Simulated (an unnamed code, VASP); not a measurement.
# Re: VASP beside the unnamed code

File INCAR:

```
PREC = Accurate
ENCUT = 600
EDIFF = 1E-7
ISMEAR = 0
SIGMA = 0.1
LREAL = F
LASPH = T
NELM = 120
ALGO = Normal
ISIF = 3
LWAVE = F
LCHARG = F
IBRION = 2
NSW = 100
EDIFFG = -0.05
GGA_COMPAT = F
NELMIN = 4
```

The input KPOINTS:

```
regular mesh
0
Gamma
  8 8 8
```

Contents of POSCAR:

```
Re
1.0
    0.0000000000      1.9442962850      1.9442962850
    1.9442962850      0.0000000000      1.9442962850
    1.9442962850      1.9442962850      0.0000000000
Re
1
Direct
    0.0000000000      0.0000000000      0.0000000000
```

Input for the unnamed code:

```yaml
crystal:
  lattice:
    - [0.0, 1.944296285, 1.944296285]
    - [1.944296285, 0.0, 1.944296285]
    - [1.944296285, 1.944296285, 0.0]
  atoms:
    - { symbol: Re, position: [0.0, 0.0, 0.0] }
basis:
  ecutwfc: 420
kpoints:
  mp_grid: { grid: [8, 8, 8] }
hamiltonian:
  xc: lda
  pseudopotentials: { kind: paw, paw: { folder: soft_1 } }
scf:
  occupations: { method: gaussian, width: 0.1 }
output:
  forces: true
  stress: true
  eigenvalues: true
relax:
  adjacent_minimum: "off"
  f_tol: 0.05
  max_steps: 80
  cell: { stress_tol: 0.5 }
```

Alike in both runs: task relaxation of cell and atoms; functional LDA; k mesh 8 × 8 × 8; occupations gaussian, width 0.1 eV; no spin polarisation.

|  | VASP | unnamed code |
| --- | --- | --- |
| version | VASP 6.6.1 | unnamed code |
| potentials or method | VASP PAW LDA potentials, release 64 (Re), cutoff 600 eV | scalar-relativistic, plane waves, PAW |
| valence electrons in the cell | 7 | 15 |

|  | VASP | unnamed code | unnamed code less VASP |
| --- | --- | --- | --- |
| gap on the k mesh at the Fermi level, each at its own relaxed structure (eV) | none | none | - |
| relaxed volume (Å³/atom) | 14.43 | 14.36 | -0.071 |
| relaxed cell length with the largest relative difference (Å) | 2.733 | 2.728 | -0.0045 |

LDA's correlation is that of Perdew and Zunger in VASP and of Perdew and Wang (1992) in the unnamed code. A gap of «none» marks a metal or a gap that the smearing closes. VASP's potentials hold 7 valence electrons a cell and the unnamed code's 15, so a difference there can come from the potentials and not from the codes.

Spin-orbit coupling is off throughout.

How long it took:

|  | VASP | unnamed code |
| --- | --- | --- |
| wall time | not given | 1.9 s |
| run on | 1 core | 2 threads |
| processor | Intel Xeon 8259CL | Intel Xeon Platinum 8259CL (Skylake/Cascade Lake) |
| launch command | `mpirun -np 1 vasp_std > vasp.out` | `dft run input.yaml --threads 2 --pin off --max-ram 5120MiB --backend cpu --events-out ev --progress --plain --runs-dir out` |

Each time is that of a single run on a shared host, so it is rough. The unnamed code's time covers its whole relaxation, of 5 steps. The unnamed code was a development build.
